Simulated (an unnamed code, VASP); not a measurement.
**Two plane-wave programs on CdO**

Contents of INCAR:

```
PREC     = Accurate       # precision mode
ENCUT    = 700            # plane-wave cutoff, eV
EDIFF    = 1E-6           # SCF threshold, eV
ISMEAR   = -1             # smearing method
SIGMA    = 0.05           # smearing width, eV
LREAL    = False          # projectors in reciprocal space
LASPH    = True           # aspherical terms in the spheres
NELM     = 120            # most SCF steps
ALGO     = Normal         # electronic algorithm
ISIF     = 2              # what is computed and relaxed
LWAVE    = False          # write WAVECAR
LCHARG   = False          # write CHGCAR
GGA      = B5             # functional
ALDAX    = 1.0          
AGGAX    = 1.0          
AGGAC    = 1.0          
ALDAC    = 0.0          
NBANDS   = 20             # bands
GGA_COMPAT= False
```

Contents of KPOINTS:

```
Automatic mesh
0
Gamma
  10 10 10
```

POSCAR

```
CdO
1.0
    0.0000000000      2.3337310685      2.3337310685
    2.3337310685      0.0000000000      2.3337310685
    2.3337310685      2.3337310685      0.0000000000
Cd O
1 1
Direct
    0.0000000000      0.0000000000      0.0000000000
    0.5000000000      0.5000000000      0.5000000000
```

File input.yaml:

```yaml
crystal:
  lattice:
    - [0.0, 2.3337310685, 2.3337310685]
    - [2.3337310685, 0.0, 2.3337310685]
    - [2.3337310685, 2.3337310685, 0.0]
  atoms:
    - { symbol: Cd, position: [0.0, 0.0, 0.0] }
    - { symbol: O, position: [0.5, 0.5, 0.5] }
hamiltonian:
  xc: blyp
  pseudopotentials: { kind: paw }
kpoints:
  mp_grid: { grid: [10, 10, 10] }
scf:
  occupations: { method: fermi_dirac, width: 0.05 }
output:
  forces: true
  stress: true
  eigenvalues: true
  write_density: true
  write_potential: true
  elf: true
  volumetric_format: npy
```

Alike in both runs: task single point; functional BLYP; k mesh 10 × 10 × 10; occupations fermi-dirac, width 0.05 eV; no spin polarisation.

```csv
,VASP,unnamed code
version,VASP 6.6.1,unnamed code
potentials or method,"VASP PAW PBE potentials, release 64 (Cd_sv_GW, O)",unnamed-code PAW
plane-wave cutoff (eV),700,420
valence electrons in the cell,26,26
```

```csv
,VASP,unnamed code,unnamed code less VASP
gap on the k mesh at the Fermi level (eV),none,none,-
pressure (GPa),15.2,15.3,+0.07
```

VASP's potentials were made for PBE, not for BLYP. A gap of «none» marks a metal or a gap that the smearing closes.

How long it took:

|  | VASP | unnamed code |
| --- | --- | --- |
| wall time | not given | 0.9 s |
| run on | 1 core | 2 threads |
| processor | Intel Xeon Platinum 8375C (Ice Lake) | Arm Neoverse V2 |
| launch command | `mpirun -np 1 vasp_std > vasp.out` | `dft run input.yaml --threads 2 --pin off --max-ram 5120MiB --backend cpu --events-out ev --progress --plain --runs-dir out` |

Each time is that of a single run on a shared host, so it is rough. A run may also have computed things that aren't shown. The unnamed code was a development build. These times show the scale of the cost.
